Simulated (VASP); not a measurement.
# Mn (P6_3/mmc) in VASP: further runs

Runs on Mn. Level: PBE. Tasks: single point, relaxation of shape and atoms at fixed volume.

Everything below comes from runs of VASP 6.6.1. Logs are shortened: lines on timing, memory, paths and dates and some standing lists are left out, and cuts for length are marked.

### 1 The cell of the first run

It takes space group P6_3/mmc (No. 194, hexagonal). The conventional cell has a = 2.379 Å, b = 2.379 Å, c = 3.845 Å, α = 90.00°, β = 90.00°, γ = 120.00°. Mn (site symmetry -6m2) has 12 Mn at 2.36 to 2.38 Å within 3.1 Å.

This isn't the form of Mn at room conditions, which is a 58-atom cubic cell.

### 2 Single point, PBE (9.42 Å³/atom)

Input file INCAR:

```
SYSTEM = Mn
ALGO = Normal ; EDIFF = 1E-6
ENCUT = 520 ; GGA = PE
ISIF = 2 ; ISMEAR = -1
LASPH = .True. ; LCHARG = .True.
LELF = .True. ; LREAL = .False.
LVHAR = .True. ; LWAVE = .False.
NBANDS = 20 ; NELM = 60
PREC = Accurate ; SIGMA = 0.05
```

Input file KPOINTS:

```
k-points
0
Gamma
  17 17 9
  0 0 0
```

Input file POSCAR:

```
Mn
1.0
    2.3787715681      0.0000000000      0.0000000000
   -1.1893857841      2.0600766078      0.0000000000
    0.0000000000      0.0000000000      3.8450316612
Mn
2
Direct
    0.3333333333      0.6666666667      0.2500000000
    0.6666666667      0.3333333333      0.7500000000
```

Potentials or basis: VASP PAW PBE potentials, release 64 (Mn_pv).

The run is started by

```
$ cat potpaw_PBE.64/Mn_pv/POTCAR > POTCAR
$ mpirun -np 1 vasp_std > vasp.out
```

OUTCAR:

```text
SYSTEM = Mn
   EDIFF = 1E-6
   ENCUT = 520
   GGA = PE
   ISIF = 2
   ISMEAR = -1
   LASPH = .True.
   LREAL = .False.
   NELM = 60
   PREC = Accurate

 ion  position               nearest neighbor table
   1  0.333  0.667  0.250-   2 2.36   2 2.36   2 2.36   2 2.36   2 2.36   2 2.36
   2  0.667  0.333  0.750-   1 2.36   1 2.36   1 2.36   1 2.36   1 2.36   1 2.36

  LATTYP: Found a hexagonal cell.
 ALAT       =     2.3787715681
 C/A-ratio  =     1.6163938197

  Lattice vectors:

 A1 = (   2.3787715681,   0.0000000000,   0.0000000000)
 A2 = (  -1.1893857841,   2.0600766078,   0.0000000000)
 A3 = (   0.0000000000,   0.0000000000,   3.8450316612)

Analysis of symmetry for initial positions (statically):
=====================================================================
 Subroutine PRICEL returns:
 Original cell was already a primitive cell.

 Routine SETGRP: Setting up the symmetry group for a
 hexagonal supercell.

 Subroutine GETGRP returns: Found 24 space group operations
 (whereof 12 operations were pure point group operations)
 out of a pool of 24 trial point group operations.

The static configuration has the point symmetry D_3d.
 The point group associated with its full space group is D_6h.

Analysis of symmetry for dynamics (positions and initial velocities):
=====================================================================
 Subroutine PRICEL returns:
 Original cell was already a primitive cell.

 Routine SETGRP: Setting up the symmetry group for a
 hexagonal supercell.

 Subroutine GETGRP returns: Found 24 space group operations
 (whereof 12 operations were pure point group operations)
 out of a pool of 24 trial point group operations.

The dynamic configuration has the point symmetry D_3d.
 The point group associated with its full space group is D_6h.

 Subroutine INISYM returns: Found 24 space group operations
 (whereof 12 operations are pure point group operations),
 and found     1 'primitive' translations

----------------------------------------------------------------------------------------

                                     Primitive cell

  volume of cell :      18.8424

  direct lattice vectors                    reciprocal lattice vectors
     2.378771568  0.000000000  0.000000000     0.420385048  0.242709421  0.000000000
    -1.189385784  2.060076608  0.000000000     0.000000000  0.485418841  0.000000000
     0.000000000  0.000000000  3.845031661     0.000000000  0.000000000  0.260075882

  length of vectors
[... 80 lines left out ...]
   ENCUT  =  520.0 eV  38.22 Ry    6.18 a.u.   4.42  4.42  7.15*2*pi/ulx,y,z
   NELM   =     60;   NELMIN=  2; NELMDL= -5     # of ELM steps
   EDIFF  = 0.1E-05   stopping-criterion for ELM
   LREAL  =      F    real-space projection
   EDIFFG = 0.1E-04   stopping-criterion for IOM
   NSW    =      0    number of steps for IOM
   IBRION =     -1    ionic relax: 0-MD 1-quasi-New 2-CG
   NFREE  =      0    steps in history (QN), initial steepest desc. (CG)
   ISIF   =      2    stress and relaxation
   ISYM   =      2    0-nonsym 1-usesym 2-fastsym
   POTIM  = 0.5000    time-step for ionic-motion
   TEBEG  =    0.0;   TEEND  =   0.0 temperature during run
   PSTRESS=    0.0 pullay stress
   NELECT =      26.0000    total number of electrons
   NUPDOWN=      -1.0000    fix difference up-down
   EMIN   =  10.00;   EMAX   =-10.00  energy-range for DOS
   EFERMI =   0.00;   METHOD = LEGACY
   ISMEAR =    -1;   SIGMA  =   0.05  broadening in eV -4-tet -1-fermi 0-gaus
   EFERMI_NEDOS =   21; number of points for ismear=-14 and -15
   IALGO  =     38    algorithm
   IMIX   =      4    mixing-type and parameters
     AMIX     =   0.40;   BMIX     =  1.00
     AMIX_MAG =   1.60;   BMIX_MAG =  1.00
  volume/ion in A,a.u.               =       9.42        63.58
  Fermi-wavevector in a.u.,A,eV,Ry     =   1.822583  3.444182 45.195943  3.321808
  Thomas-Fermi vector in A             =   2.878707
   LORBIT       =      0    0 simple, 1 ext, 2 COOP (PROOUT), +10 PAW based schemes
   GGA     = PE    functional components
   LHFCALC =     F    Hartree Fock is set to
   AEXX    =    0.0000 exact exchange contribution
   IVDW    =     0    specifies the selected vdW correction
   LEPSILON=     F    determine dielectric tensor
   LRPA    =     F    only Hartree local field effects (RPA)
 non-spin polarized calculation
  energy-cutoff  :      520.00
  volume of cell :       18.84
 maximum number of plane-waves:       537
 NGX is ok and might be reduce to    18
   NGX =  9   NGY =  9   NGZ = 15

 number of electron      25.9999972 magnetization

 Free energy of the ion-electron system (eV)
  ---------------------------------------------------
  ext. energy  EPLUGINS =         0.00000000
  ---------------------------------------------------
  free energy    TOTEN  =       -17.56037466 eV

  energy without entropy =      -17.54161837  energy(sigma->0) =      -17.55099652

 E-fermi :  12.3401     XC(G=0): -14.8326

 val. band max:       12.3397294252   @ k =   0.3529   0.0000   0.2222
 cond. band min:      12.3546364310   @ k =   0.0588   0.0588   0.1111
 fundamental gap:      0.0149070057
 Fermi energy:        12.3400846402

 k-point     1 :       0.0000    0.0000    0.0000
  band No.  band energies     occupation
      1     -36.1960      2.00000
      2     -35.1850      2.00000
      3     -35.1850      2.00000
      4     -35.0295      2.00000
      5     -35.0295      2.00000
      6     -35.0114      2.00000
[... 541 lines left out ...]
     19      23.4225      0.00000
     20      27.9292      0.00000

 [... further k-points ...]

------------------------ aborting loop because EDIFF is reached ----------------------------------------

  FORCE on cell =-STRESS in cart. coord.  units (eV):
  Direction    XX          YY          ZZ          XY          YZ          ZX
  --------------------------------------------------------------------------------------
  -------------------------------------------------------------------------------------
  Total        5.5974544      5.5974544      5.5788299     -0.0000000      0.0000000      0.0000000
  in kB      475.9541496    475.9541496    474.3705021     -0.0000000      0.0000000      0.0000000
  external PRESSURE =     475.4262671 kB  Pullay stress =       0.0000000 kB

 VOLUME and BASIS-vectors are now :
 -----------------------------------------------------------------------------
  energy-cutoff  :      520.00
  volume of cell :       18.84
      direct lattice vectors                 reciprocal lattice vectors
     2.378771568  0.000000000  0.000000000     0.420385048  0.242709421  0.000000000
    -1.189385784  2.060076608  0.000000000     0.000000000  0.485418841  0.000000000
     0.000000000  0.000000000  3.845031661     0.000000000  0.000000000  0.260075882

 POSITION                                       TOTAL-FORCE (eV/Angst)
 -----------------------------------------------------------------------------------
     -0.00000      1.37338      0.96126        -0.000000      0.000000      0.000000
      1.18939      0.68669      2.88377         0.000000     -0.000000      0.000000
 -----------------------------------------------------------------------------------
    total drift:                               -0.000000      0.000000     -0.000000

  FREE ENERGIE OF THE ION-ELECTRON SYSTEM (eV)
  ---------------------------------------------------
  free  energy   TOTEN  =       -17.5603746611 eV

  energy  without entropy=      -17.5416183743  energy(sigma->0) =      -17.55099652
```

OSZICAR:

```text
N       E                     dE             d eps       ncg     rms          rms(c)
DAV:   1     0.244600866379E+03    0.24460E+03   -0.15742E+04  6680   0.190E+03
DAV:   2    -0.113489534130E+02   -0.25595E+03   -0.24755E+03  6628   0.462E+02
DAV:   3    -0.204505877539E+02   -0.91016E+01   -0.90314E+01  7052   0.103E+02
DAV:   4    -0.205353805332E+02   -0.84793E-01   -0.84784E-01  7160   0.984E+00
DAV:   5    -0.205369439120E+02   -0.15634E-02   -0.15633E-02  7164   0.136E+00    0.215E+01
DAV:   6    -0.176359369094E+02    0.29010E+01   -0.11738E+01  6920   0.472E+01    0.168E+00
DAV:   7    -0.175835534880E+02    0.52383E-01   -0.26437E-01  6932   0.680E+00    0.117E+00
DAV:   8    -0.175603240963E+02    0.23229E-01   -0.62512E-03  7176   0.991E-01    0.118E-01
DAV:   9    -0.175603916195E+02   -0.67523E-04   -0.77575E-04  7048   0.312E-01    0.330E-02
DAV:  10    -0.175603799687E+02    0.11651E-04   -0.14551E-05  7220   0.485E-02    0.123E-02
DAV:  11    -0.175603771659E+02    0.28027E-05   -0.61754E-06  6912   0.337E-02    0.320E-03
DAV:  12    -0.175603748635E+02    0.23024E-05   -0.26110E-07  3444   0.759E-03    0.310E-04
DAV:  13    -0.175603746611E+02    0.20238E-06   -0.16910E-08  3388   0.148E-03
   1 F= -.17560375E+02 E0= -.17550997E+02  d E =-.187563E-01
```

Wall time 43 s (1 thread of AMD EPYC 7R13 (Zen 3), shared host); peak memory 0.13 GiB.

Results:

| Item | Value |
| --- | --- |
| Free energy | -17.5604 eV |
| Pressure | 47.5 GPa |
| Band gap on the k mesh | zero (bands 13 and 14 overlap by 2.36 eV) |

Stress tensor (GPa, compression positive):
```
47.60  0.00  0.00
 0.00 47.60  0.00
 0.00  0.00 47.44
```

Caveat: the cell stands under pressure; the run has no spin polarisation. Spin polarisation is off, so any magnetic state and its effect on volume and gap are missing.

### 3 Single point, PBE

This run uses another cell than the first one, of 10.71 Å³/atom.

Input file INCAR:

```
PREC = Accurate
ENCUT = 520
EDIFF = 1E-6
ISMEAR = -1
SIGMA = 0.05
LREAL = False
LASPH = True
NELM = 60
ALGO = Normal
ISIF = 2
LWAVE = False
LCHARG = True
GGA = PE
LELF = True
LVHAR = True
NBANDS = 20
```

Input file KPOINTS:

```
Automatic mesh
0
Gamma
  17 17 9
```

Input file POSCAR:

```
Mn
1.0
    2.4816091129      0.0000000000      0.0000000000
   -1.2408045565      2.1491365340      0.0000000000
    0.0000000000      0.0000000000      4.0147266012
Mn
2
Direct
    0.3333333333      0.6666666667      0.2500000000
    0.6666666667      0.3333333333      0.7500000000
```

Potentials or basis: VASP PAW PBE potentials, release 64 (Mn_pv).

The run is started by

```
$ cat potpaw_PBE.64/Mn_pv/POTCAR > POTCAR
$ mpirun -np 1 vasp_std > vasp.out
```

Wall time 37 s (1 thread of AMD EPYC 7R13 (Zen 3), shared host); peak memory 0.14 GiB.

Results (log left out):

- Free energy: -17.9005 eV
- Pressure: -0.1 GPa
- Band gap on the k mesh: zero (bands 13 and 14 overlap by 1.96 eV)

Stress tensor (GPa, compression positive):
```
-0.08  0.00  0.00
 0.00 -0.08  0.00
 0.00  0.00 -0.27
```

Levels at points of the mesh, in eV from the Fermi level:
```tsv
k point	band 9	band 10	band 11	band 12	band 13	band 14	band 15	band 16	band 17	band 18
(0.00, 0.00, 0.00)	-0.96	-0.95	-0.95	-0.47	-0.47	0.05	0.05	0.75	1.62	1.62
```

Caveat: the run has no spin polarisation. Spin polarisation is off, so any magnetic state and its effect on volume and gap are missing.

### 4 Single point, PBE (10.71 Å³/atom)

This run uses another cell than the first one, of 10.71 Å³/atom.

Input file INCAR:

```
SYSTEM = Mn
PREC = Accurate ; ENCUT = 520
EDIFF = 1E-6 ; ISMEAR = -1
SIGMA = 0.05 ; LREAL = .FALSE.
LASPH = .TRUE. ; NELM = 60
ALGO = Normal ; ISIF = 2
LWAVE = .FALSE. ; LCHARG = .FALSE.
GGA = PE ; NBANDS = 20
```

Input file KPOINTS:

```
regular mesh
0
G
  17 17 9
  0 0 0
```

POSCAR is that of step 3.

Potentials or basis: VASP PAW PBE potentials, release 64 (Mn_pv).

The run is started by

```
$ cat potpaw_PBE.64/Mn_pv/POTCAR > POTCAR
$ mpirun -np 1 vasp_std > vasp.out
```

OUTCAR:

```text
SYSTEM = Mn
   PREC = Accurate
   ENCUT = 520
   EDIFF = 1E-6
   ISMEAR = -1
   LREAL = .FALSE.
   LASPH = .TRUE.
   NELM = 60
   ISIF = 2
   GGA = PE

 ion  position               nearest neighbor table
   1  0.333  0.667  0.250-   2 2.47   2 2.47   2 2.47   2 2.47   2 2.47   2 2.47
   2  0.667  0.333  0.750-   1 2.47   1 2.47   1 2.47   1 2.47   1 2.47   1 2.47

  LATTYP: Found a hexagonal cell.
 ALAT       =     2.4816091129
 C/A-ratio  =     1.6177916902

  Lattice vectors:

 A1 = (   2.4816091129,   0.0000000000,   0.0000000000)
 A2 = (  -1.2408045565,   2.1491365340,   0.0000000000)
 A3 = (   0.0000000000,   0.0000000000,   4.0147266012)

Analysis of symmetry for initial positions (statically):
=====================================================================
 Subroutine PRICEL returns:
 Original cell was already a primitive cell.

 Routine SETGRP: Setting up the symmetry group for a
 hexagonal supercell.

 Subroutine GETGRP returns: Found 24 space group operations
 (whereof 12 operations were pure point group operations)
 out of a pool of 24 trial point group operations.

The static configuration has the point symmetry D_3d.
 The point group associated with its full space group is D_6h.

Analysis of symmetry for dynamics (positions and initial velocities):
=====================================================================
 Subroutine PRICEL returns:
 Original cell was already a primitive cell.

 Routine SETGRP: Setting up the symmetry group for a
 hexagonal supercell.

 Subroutine GETGRP returns: Found 24 space group operations
 (whereof 12 operations were pure point group operations)
 out of a pool of 24 trial point group operations.

The dynamic configuration has the point symmetry D_3d.
 The point group associated with its full space group is D_6h.

 Subroutine INISYM returns: Found 24 space group operations
 (whereof 12 operations are pure point group operations),
 and found     1 'primitive' translations

[... 111 lines left out ...]
   IALGO  =     38    algorithm
   IMIX   =      4    mixing-type and parameters
     AMIX     =   0.40;   BMIX     =  1.00
     AMIX_MAG =   1.60;   BMIX_MAG =  1.00
  volume/ion in A,a.u.               =      10.71        72.25
  Fermi-wavevector in a.u.,A,eV,Ry     =   1.746552  3.300505 41.503804  3.050444
  Thomas-Fermi vector in A             =   2.818024
   LORBIT       =      0    0 simple, 1 ext, 2 COOP (PROOUT), +10 PAW based schemes
   GGA     = PE    functional components
   LHFCALC =     F    Hartree Fock is set to
   AEXX    =    0.0000 exact exchange contribution
   IVDW    =     0    specifies the selected vdW correction
   LEPSILON=     F    determine dielectric tensor
   LRPA    =     F    only Hartree local field effects (RPA)
 non-spin polarized calculation
  energy-cutoff  :      520.00
  volume of cell :       21.41
 maximum number of plane-waves:       587
   NGX =  9   NGY =  9   NGZ = 15

 number of electron      26.0000027 magnetization

 Free energy of the ion-electron system (eV)
  ---------------------------------------------------
  ext. energy  EPLUGINS =         0.00000000
  ---------------------------------------------------
  free energy    TOTEN  =       -17.90046732 eV

  energy without entropy =      -17.87826467  energy(sigma->0) =      -17.88936599

 E-fermi :  10.4153     XC(G=0): -14.0419

 val. band max:       10.4105265622   @ k =   0.0588   0.0000   0.0000
 cond. band min:      10.4161038590   @ k =   0.1765   0.1176   0.4444
 fundamental gap:      0.0055772968
 Fermi energy:        10.4153116403

 k-point     1 :       0.0000    0.0000    0.0000
  band No.  band energies     occupation
      1     -37.8552      2.00000
      2     -37.1887      2.00000
      3     -37.1887      2.00000
      4     -37.0828      2.00000
      5     -37.0828      2.00000
      6     -37.0706      2.00000
[... 541 lines left out ...]
     19      20.0590      0.00000
     20      24.4526      0.00000

 [... further k-points ...]

------------------------ aborting loop because EDIFF is reached ----------------------------------------

  FORCE on cell =-STRESS in cart. coord.  units (eV):
  Direction    XX          YY          ZZ          XY          YZ          ZX
  --------------------------------------------------------------------------------------
  -------------------------------------------------------------------------------------
  Total       -0.0111571     -0.0111571     -0.0355156      0.0000000      0.0000000     -0.0000000
  in kB       -0.8348530     -0.8348530     -2.6575205      0.0000000      0.0000000     -0.0000000
  external PRESSURE =      -1.4424088 kB  Pullay stress =       0.0000000 kB

 VOLUME and BASIS-vectors are now :
 -----------------------------------------------------------------------------
  energy-cutoff  :      520.00
  volume of cell :       21.41
      direct lattice vectors                 reciprocal lattice vectors
     2.481609113  0.000000000  0.000000000     0.402964349  0.232651575  0.000000000
    -1.240804557  2.149136534  0.000000000     0.000000000  0.465303150  0.000000000
     0.000000000  0.000000000  4.014726601     0.000000000  0.000000000  0.249082964

 POSITION                                       TOTAL-FORCE (eV/Angst)
 -----------------------------------------------------------------------------------
     -0.00000      1.43276      1.00368         0.000000      0.000000      0.000000
      1.24080      0.71638      3.01104        -0.000000     -0.000000      0.000000
 -----------------------------------------------------------------------------------
    total drift:                               -0.000000      0.000000     -0.000000

  FREE ENERGIE OF THE ION-ELECTRON SYSTEM (eV)
  ---------------------------------------------------
  free  energy   TOTEN  =       -17.9004673183 eV

  energy  without entropy=      -17.8782646660  energy(sigma->0) =      -17.88936599
```

It took 35 s on 1 thread of AMD EPYC 7R13 (Zen 3), shared host; peak memory 0.14 GiB.

What came out:

```yaml
Free_energy: -17.9005 eV
Pressure: -0.1 GPa
Band_gap_on_the_k_mesh: zero (bands 13 and 14 overlap by 1.96 eV)
```

Stress tensor (GPa, compression positive):
```
-0.08  0.00  0.00
 0.00 -0.08  0.00
 0.00  0.00 -0.27
```

Levels at points of the mesh, in eV from the Fermi level:
| k point | band 10 | band 11 | band 12 | band 13 | band 14 | band 15 | band 16 | band 17 |
| --- | --- | --- | --- | --- | --- | --- | --- | --- |
| (0.00, 0.00, 0.00) | -0.95 | -0.95 | -0.47 | -0.47 | 0.05 | 0.05 | 0.75 | 1.62 |

Caveat: the run has no spin polarisation. Spin polarisation is off, so any magnetic state and its effect on volume and gap are missing.

### 5 Relaxation of shape and atoms at fixed volume, PBE

This run uses another cell than the first one, of 4.60 Å³/atom.

Input file INCAR:

```
SYSTEM = Mn
ALGO = Normal ; EDIFF = 1E-7
EDIFFG = -0.005 ; ENCUT = 600
GGA = PE ; IBRION = 2
ISIF = 4 ; ISMEAR = -1
LASPH = .TRUE. ; LCHARG = .FALSE.
LREAL = .FALSE. ; LWAVE = .FALSE.
NELM = 100 ; NSW = 50
PREC = Accurate ; SIGMA = 0.05
```

Input file KPOINTS:

```
k-points
0
G
  17 17 9
  0 0 0
```

Input file POSCAR:

```
Mn
1.0
    1.8730794270      0.0000000000      0.0000000000
   -0.9365397135      1.6221343671      0.0000000000
    0.0000000000      0.0000000000      3.0302523321
Mn
2
Direct
    0.3333333333      0.6666666667      0.2500000000
    0.6666666667      0.3333333333      0.7500000000
```

The run is started by

```
$ cat potpaw_PBE.64/Mn_pv/POTCAR > POTCAR
$ mpirun -np 1 vasp_std > vasp.out
```

Wall time 58 s (1 thread of AMD EPYC 7R13 (Zen 3), shared host); peak memory 0.11 GiB.

The run converged, but its numbers aren't listed here, since they failed a check.

Caveat: atoms lie so close that the PAW spheres overlap strongly, which falsifies energies and pressures; the run has no spin polarisation.

(Continued in part 2 of 2.)
